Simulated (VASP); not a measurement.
# AcBr2 (I4/mmm) in VASP: further runs

AcBr2 is run at these levels: PBEsol; tasks: single point.

All numbers are computed with VASP 6.6.1; they aren't measurements. Logs are shortened: lines on timing, memory, paths and dates and some standing lists are left out, and cuts for length are marked.

**1. The cell of the first run**

Symmetry: I4/mmm, No. 139, tetragonal system. The conventional cell has a = 3.807 Å, b = 3.807 Å, c = 12.908 Å, α = 90.00°, β = 90.00°, γ = 90.00°. Within 4.2 Å of Ac (site symmetry 4/mmm) lie 8 Br at 3.21 Å and 4 Ac at 3.81 Å. Br (site symmetry 4mm) has 4 Ac at 3.21 Å and 9 Br at 3.50 to 4.00 Å within 4.2 Å.

**2. Single point, PBEsol**

INCAR reads:

```
PREC = Accurate ; ENCUT = 520
EDIFF = 1E-7 ; ISMEAR = 0
SIGMA = 0.05 ; LREAL = False
LASPH = True ; NELM = 100
ALGO = Normal ; ISIF = 2
LWAVE = False ; LCHARG = False
GGA = PS ; NBANDS = 20
```

KPOINTS reads:

```
Automatic mesh
0
Gamma
  12 12 12
```

POSCAR reads:

```
AcBr2
1.0
   -1.9036815352      1.9036815352      6.4542462088
    1.9036815352     -1.9036815352      6.4542462088
    1.9036815352      1.9036815352     -6.4542462088
Ac Br
1 2
Direct
    0.0000000000      0.0000000000      0.0000000000
    0.3643386325      0.3643386325      0.0000000000
    0.6356613675      0.6356613675      0.0000000000
```

Potentials or basis: VASP PAW PBE potentials, release 64 (Ac, Br).

On the command line:

```console
$ cat potpaw_PBE.64/Ac/POTCAR potpaw_PBE.64/Br/POTCAR > POTCAR
$ mpirun -np 1 vasp_std > vasp.out
```

OUTCAR:

```text
PREC = Accurate
   ENCUT = 520
   EDIFF = 1E-7
   ISMEAR = 0
   LREAL = False
   LASPH = True
   NELM = 100
   ISIF = 2
   GGA = PS

 ion  position               nearest neighbor table
   1  0.000  0.000  0.000-   3 3.21   3 3.21   3 3.21   2 3.21   3 3.21   2 3.21   2 3.21   2 3.21

   2  0.364  0.364  0.000-   1 3.21   1 3.21   1 3.21   1 3.21
   3  0.636  0.636  0.000-   1 3.21   1 3.21   1 3.21   1 3.21

  LATTYP: Found a body centered tetragonal cell.
 ALAT       =     3.8073630704
 C/A-ratio  =     3.3904022755

  Lattice vectors:

 A1 = (  -1.9036815352,   1.9036815352,   6.4542462088)
 A2 = (   1.9036815352,  -1.9036815352,   6.4542462088)
 A3 = (   1.9036815352,   1.9036815352,  -6.4542462088)

Analysis of symmetry for initial positions (statically):
=====================================================================
 Subroutine PRICEL returns:
 Original cell was already a primitive cell.

 Routine SETGRP: Setting up the symmetry group for a
 body centered tetragonal supercell.

 Subroutine GETGRP returns: Found 16 space group operations
 (whereof 16 operations were pure point group operations)
 out of a pool of 16 trial point group operations.

The static configuration has the point symmetry D_4h.

Analysis of symmetry for dynamics (positions and initial velocities):
=====================================================================
 Subroutine PRICEL returns:
 Original cell was already a primitive cell.

 Routine SETGRP: Setting up the symmetry group for a
 body centered tetragonal supercell.

 Subroutine GETGRP returns: Found 16 space group operations
 (whereof 16 operations were pure point group operations)
 out of a pool of 16 trial point group operations.

The dynamic configuration has the point symmetry D_4h.

 Subroutine INISYM returns: Found 16 space group operations
 (whereof 16 operations are pure point group operations),
 and found     1 'primitive' translations

----------------------------------------------------------------------------------------

                                     Primitive cell

  volume of cell :      93.5608

  direct lattice vectors                    reciprocal lattice vectors
    -1.903681535  1.903681535  6.454246209     0.000000000  0.262648973  0.077468380
[... 80 lines left out ...]
   ISTART =      0    job   : 0-new  1-cont  2-samecut
   ICHARG =      2    charge: 1-file 2-atom 10-const
   ISPIN  =      1    spin polarized calculation?
   LNONCOLLINEAR =      F non collinear calculations
   LSORBIT =      F    spin-orbit coupling
   LASPH  =      T    aspherical Exc in radial PAW
   ENCUT  =  520.0 eV  38.22 Ry    6.18 a.u.  13.00 13.00 13.00*2*pi/ulx,y,z
   NELM   =    100;   NELMIN=  2; NELMDL= -5     # of ELM steps
   EDIFF  = 0.1E-06   stopping-criterion for ELM
   LREAL  =      F    real-space projection
   EDIFFG = 0.1E-05   stopping-criterion for IOM
   NSW    =      0    number of steps for IOM
   IBRION =     -1    ionic relax: 0-MD 1-quasi-New 2-CG
   NFREE  =      0    steps in history (QN), initial steepest desc. (CG)
   ISIF   =      2    stress and relaxation
   ISYM   =      2    0-nonsym 1-usesym 2-fastsym
   POTIM  = 0.5000    time-step for ionic-motion
   TEBEG  =    0.0;   TEEND  =   0.0 temperature during run
   PSTRESS=    0.0 pullay stress
   NELECT =      25.0000    total number of electrons
   NUPDOWN=      -1.0000    fix difference up-down
   EMIN   =  10.00;   EMAX   =-10.00  energy-range for DOS
[... 5 lines left out ...]
     AMIX     =   0.40;   BMIX     =  1.00
     AMIX_MAG =   1.60;   BMIX_MAG =  1.00
  volume/ion in A,a.u.               =      31.19       210.46
  Fermi-wavevector in a.u.,A,eV,Ry     =   1.054444  1.992610 15.127663  1.111852
  Thomas-Fermi vector in A             =   2.189604
   LORBIT       =      0    0 simple, 1 ext, 2 COOP (PROOUT), +10 PAW based schemes
   GGA     = PS    functional components
   LHFCALC =     F    Hartree Fock is set to
   AEXX    =    0.0000 exact exchange contribution
   IVDW    =     0    specifies the selected vdW correction
   LEPSILON=     F    determine dielectric tensor
   LRPA    =     F    only Hartree local field effects (RPA)
 non-spin polarized calculation
 Gauss-broadening in eV      SIGMA  =   0.05
  energy-cutoff  :      520.00
  volume of cell :       93.56
 maximum number of plane-waves:      2538
 NGX is ok and might be reduce to    54
   NGX = 27   NGY = 27   NGZ = 27

 number of electron      25.0000000 magnetization

 Free energy of the ion-electron system (eV)
  ---------------------------------------------------
  ext. energy  EPLUGINS =         0.00000000
  ---------------------------------------------------
  free energy    TOTEN  =       -13.49914846 eV

  energy without entropy =      -13.49720147  energy(sigma->0) =      -13.49817496

 E-fermi :   5.9984     XC(G=0):  -9.3561

 val. band max:        5.9923570993   @ k =  -0.3333  -0.4167   0.1667
 cond. band min:       6.0088033429   @ k =  -0.3333   0.5000   0.1667
 fundamental gap:      0.0164462436
 Fermi energy:         5.9983775865

 k-point     1 :       0.0000    0.0000    0.0000
  band No.  band energies     occupation
      1     -30.4090      2.00000
      2     -11.8435      2.00000
      3     -11.4326      2.00000
      4      -9.7431      2.00000
      5      -9.7431      2.00000
      6      -9.3147      2.00000
[... 541 lines left out ...]
     19       9.2784      0.00000
     20       9.9420      0.00000

 [... further k-points ...]

------------------------ aborting loop because EDIFF is reached ----------------------------------------

  FORCE on cell =-STRESS in cart. coord.  units (eV):
  Direction    XX          YY          ZZ          XY          YZ          ZX
  --------------------------------------------------------------------------------------
  -------------------------------------------------------------------------------------
  Total       -0.0236233     -0.0236233      0.0478950      0.0000000      0.0000000      0.0000000
  in kB       -0.4045359     -0.4045359      0.8201752      0.0000000      0.0000000      0.0000000
  external PRESSURE =       0.0037011 kB  Pullay stress =       0.0000000 kB

 VOLUME and BASIS-vectors are now :
 -----------------------------------------------------------------------------
  energy-cutoff  :      520.00
  volume of cell :       93.56
      direct lattice vectors                 reciprocal lattice vectors
    -1.903681535  1.903681535  6.454246209     0.000000000  0.262648973  0.077468380
     1.903681535 -1.903681535  6.454246209     0.262648973  0.000000000  0.077468380
     1.903681535  1.903681535 -6.454246209     0.262648973  0.262648973  0.000000000

 POSITION                                       TOTAL-FORCE (eV/Angst)
 -----------------------------------------------------------------------------------
      0.00000      0.00000      0.00000        -0.000000     -0.000000     -0.000000
      0.00000      0.00000      4.70306         0.000000      0.000000     -0.010590
      0.00000      0.00000      8.20543        -0.000000     -0.000000      0.010590
 -----------------------------------------------------------------------------------
    total drift:                               -0.000000     -0.000000      0.000000

  FREE ENERGIE OF THE ION-ELECTRON SYSTEM (eV)
  ---------------------------------------------------
  free  energy   TOTEN  =       -13.4991484593 eV

  energy  without entropy=      -13.4972014701  energy(sigma->0) =      -13.49817496
```

stdout:

```text
POSCAR found type information on POSCAR AcBr
 POSCAR found :  2 types and       3 ions
 scaLAPACK will be used
 -----------------------------------------------------------------------------
|                                                                             |
|                                                                             |
|     You enforced a specific xc type in the INCAR file but a different       |
|     I HOPE YOU KNOW WHAT YOU ARE DOING!                                     |
|                                                                             |
 -----------------------------------------------------------------------------

 LDA part: xc-table for (Slater+PW92), standard interpolation
 POSCAR, INCAR and KPOINTS ok, starting setup
 FFT: planning ... GRIDC
 FFT: planning ... GRID_SOFT
 FFT: planning ... GRID
 WAVECAR not read
 entering main loop
```

Wall time 15 min (1 thread of Intel Xeon Platinum 8259CL at 2.50GHz (Skylake/Cascade Lake), shared host); peak memory 0.65 GiB.

Results:

| Item | Value |
| --- | --- |
| Free energy | -13.4991 eV |
| Pressure | 0.0 GPa |
| Largest force | 0.011 eV/Å |
| Band gap on the k mesh | zero (an odd number of electrons rules out a gap without spin polarisation) |

Forces on the atoms (eV/Å):
```
Ac   0.000  0.000  0.000
Br   0.000  0.000 -0.011
Br   0.000  0.000  0.011
```

Caveat: the PAW data sets were made with another functional, which shifts forces and pressure a little; spin-orbit coupling is left out, which moves the levels of the heavy elements; an odd number of electrons without spin polarisation forces a metal; a magnetic or distorted state may lie lower.

**3. Single point, PBEsol**

This run uses another cell than the first one, of 29.87 Å³/atom.

INCAR reads:

```
PREC = Accurate ; ENCUT = 520
EDIFF = 1E-6 ; ISMEAR = 0
SIGMA = 0.05 ; LREAL = F
LASPH = T ; NELM = 100
ALGO = Normal ; ISIF = 2
LWAVE = F ; LCHARG = T
GGA = PS ; LELF = T
LVHAR = T ; NBANDS = 20
```

KPOINTS reads:

```
regular mesh
0
Gamma
  6 6 6
```

POSCAR reads:

```
AcBr2
1.0
   -2.0917964073      2.0917964073      5.1197604306
    2.0917964073     -2.0917964073      5.1197604306
    2.0917964073      2.0917964073     -5.1197604306
Ac Br
1 2
Direct
    0.0000000000      0.0000000000      0.0000000000
    0.3353000000      0.3353000000      0.0000000000
    0.6647000000      0.6647000000      0.0000000000
```

Potentials or basis: VASP PAW PBE potentials, release 64 (Ac, Br).

On the command line:

```console
$ cat potpaw_PBE.64/Ac/POTCAR potpaw_PBE.64/Br/POTCAR > POTCAR
$ mpirun -np 1 vasp_std > vasp.out
```

Wall time 1.9 min (1 thread of Intel Xeon Platinum 8259CL at 2.50GHz (Skylake/Cascade Lake), shared host); peak memory 0.37 GiB.

Results (log left out):

```
Free energy            : -13.1956 eV
Pressure               : -3.6 GPa
Largest force          : 0.476 eV/Å
Band gap on the k mesh : zero (an odd number of electrons rules out a gap without spin polarisation)
```

Forces on the atoms (eV/Å):
```
Ac   0.000  0.000  0.000
Br   0.000  0.000  0.476
Br   0.000  0.000 -0.476
```

Stress tensor (GPa, compression positive):
```
-3.90  0.00  0.00
 0.00 -3.90  0.00
 0.00  0.00 -3.00
```

Levels at points of the mesh, in eV from the Fermi level:
| k point | band 10 | band 11 | band 12 | band 13 | band 14 | band 15 | band 16 | band 17 |
| --- | --- | --- | --- | --- | --- | --- | --- | --- |
| (0.00, 0.00, 0.00) | -4.21 | -4.21 | -4.03 | -1.46 | -0.55 | 1.40 | 2.35 | 2.88 |
| (0.50, 0.00, 0.00) | -4.82 | -4.79 | -4.49 | -0.49 | 1.10 | 1.16 | 2.13 | 2.70 |
| (0.50, 0.50, 0.00) | -4.93 | -4.51 | -4.48 | 0.66 | 2.33 | 2.35 | 2.89 | 3.09 |
| (0.50, 0.50, 0.50) | -5.08 | -4.11 | -4.11 | -1.77 | -0.24 | 1.69 | 2.48 | 2.53 |

Caveat: the cell stands under tension; the PAW data sets were made with another functional, which shifts forces and pressure a little; spin-orbit coupling is left out, which moves the levels of the heavy elements; an odd number of electrons without spin polarisation forces a metal; a magnetic or distorted state may lie lower.

**4. Single point, PBEsol**

This run uses another cell than the first one, of 29.97 Å³/atom.

INCAR reads:

```
PREC = Accurate
ENCUT = 520
EDIFF = 1E-7
ISMEAR = 0
SIGMA = 0.05
LREAL = False
LASPH = True
NELM = 100
ALGO = Normal
ISIF = 2
LWAVE = False
LCHARG = False
GGA = PS
NBANDS = 20
```

KPOINTS reads:

```
Automatic mesh
0
Gamma
  12 12 12
```

POSCAR reads:

```
AcBr2
1.0
   -1.8989193724      1.8989193724      6.2325441538
    1.8989193724     -1.8989193724      6.2325441538
    1.8989193724      1.8989193724     -6.2325441538
Ac Br
1 2
Direct
    0.0000000000      0.0000000000      0.0000000000
    0.3600046332      0.3600046332      0.0000000000
    0.6399953668      0.6399953668      0.0000000000
```

On the command line:

```console
$ cat potpaw_PBE.64/Ac/POTCAR potpaw_PBE.64/Br/POTCAR > POTCAR
$ mpirun -np 1 vasp_std > vasp.out
```

Wall time 12 min (1 thread of Intel Xeon Platinum 8259CL at 2.50GHz (Skylake/Cascade Lake), shared host); peak memory 0.6 GiB.

It converged, with:

* Free energy: -13.4925 eV
* Pressure: 0.6 GPa
* Largest force: 0.004 eV/Å
* Band gap on the k mesh: zero (an odd number of electrons rules out a gap without spin polarisation)

Forces on the atoms (eV/Å):
```
Ac   0.000  0.000  0.000
Br   0.000  0.000 -0.004
Br   0.000  0.000  0.004
```

Levels at points of the mesh, in eV from the Fermi level:
```
           k point  band 10  band 11  band 12  band 13  band 14  band 15  band 16  band 17
(0.00, 0.00, 0.00)    -4.14    -4.14    -3.71    -1.72     0.43     1.36     1.91     3.37
(0.50, 0.00, 0.00)    -4.86    -4.55    -4.32    -0.61     1.32     2.39     2.58     3.00
(0.50, 0.50, 0.00)    -5.79    -5.07    -4.29     0.53     2.78     3.27     3.36     3.43
(0.50, 0.50, 0.50)    -4.54    -4.51    -4.51    -1.77     0.07     2.18     2.26     3.54
```

Caveat: the PAW data sets were made with another functional, which shifts forces and pressure a little; spin-orbit coupling is left out, which moves the levels of the heavy elements; an odd number of electrons without spin polarisation forces a metal; a magnetic or distorted state may lie lower.

**5. The runs side by side**

| cell | k mesh | gap on the mesh (eV) | pressure (GPa) | largest force (eV/Å) |
| --- | --- | --- | --- | --- |
| a = 6.993 Å, angles 148.4, 148.4, 45.3°, 3 atoms, atomic positions A | 12 × 12 × 12 | none | 0.0 | 0.01 |
| a = 5.913 Å, angles 138.6, 138.6, 60.0°, 3 atoms, atomic positions B | 6 × 6 × 6 | none | -3.6 | 0.48 |
| a = 6.786 Å, angles 147.5, 147.5, 46.6°, 3 atoms, atomic positions C | 12 × 12 × 12 | none | 0.6 | - |

Alike in all rows: task single point; level PBEsol; potentials or basis VASP PAW PBE potentials, release 64 (Ac, Br); no spin polarisation; cutoff (eV) 520; smearing gaussian 0.05 eV.

Caveats: the PAW data sets were made with another functional, which shifts forces and pressure a little; spin-orbit coupling is left out, which moves the levels of the heavy elements; an odd number of electrons without spin polarisation forces a metal; a magnetic or distorted state may lie lower; the cell stands under tension (at least some runs).

Absolute energies hang on the potentials; compare differences alone.

The gap in the log of VASP goes by the Fermi energy; the results here count the filled bands.